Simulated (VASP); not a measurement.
Here is a VASP 6.6.1 calculation.

The input INCAR:

```
PREC = Accurate ; ENCUT = 520
EDIFF = 1E-7 ; ISMEAR = 0
SIGMA = 0.1 ; LREAL = F
LASPH = T ; NELM = 80
ALGO = Normal ; ISIF = 2
LWAVE = F ; LCHARG = T
GGA = PE ; LELF = T
LVHAR = T ; NBANDS = 20
```

Contents of KPOINTS:

```
regular mesh
0
Gamma
  6 6 6
```

The input POSCAR:

```
Ba2Br
1.0
    2.1813364233      1.2593951712      6.5881940123
   -2.1813364233      1.2593951712      6.5881940123
    0.0000000000     -2.5187903423      6.5881940123
Ba Br
2 1
Direct
    0.7500000000      0.7500000000      0.7500000000
    0.2500000000      0.2500000000      0.2500000000
    0.0000000000      0.0000000000      0.0000000000
```

Potentials or basis: VASP PAW PBE potentials, release 64 (Ba_sv, Br).

Launch:

```console
$ cat potpaw_PBE.64/Ba_sv/POTCAR potpaw_PBE.64/Br/POTCAR > POTCAR
$ mpirun -np 1 vasp_std > vasp.out
```

Q: What does it give for the band gap on the k mesh?

A: Zero (an odd number of electrons rules out a gap without spin polarisation).

Q: What does it give for the largest force?

A: 1.161 eV/Å.

Q: Estimate the pressure.

A: 10.3 GPa.

Stress tensor (GPa, compression positive):
```
 9.68  0.00  0.00
 0.00  9.68  0.00
 0.00  0.00 11.55
```

Caveat: the cell stands under pressure; spin-orbit coupling is left out, which moves the levels of the heavy elements; forces of over 1 eV/Å act on the atoms, so gaps and moduli don't describe the material at rest.

Time and hardware: the PBE single point behind this (3 atoms in its input) needed 1.7 min of wall time on one MPI rank of Intel Xeon 6975P-C (Granite Rapids). The host was shared with other jobs.
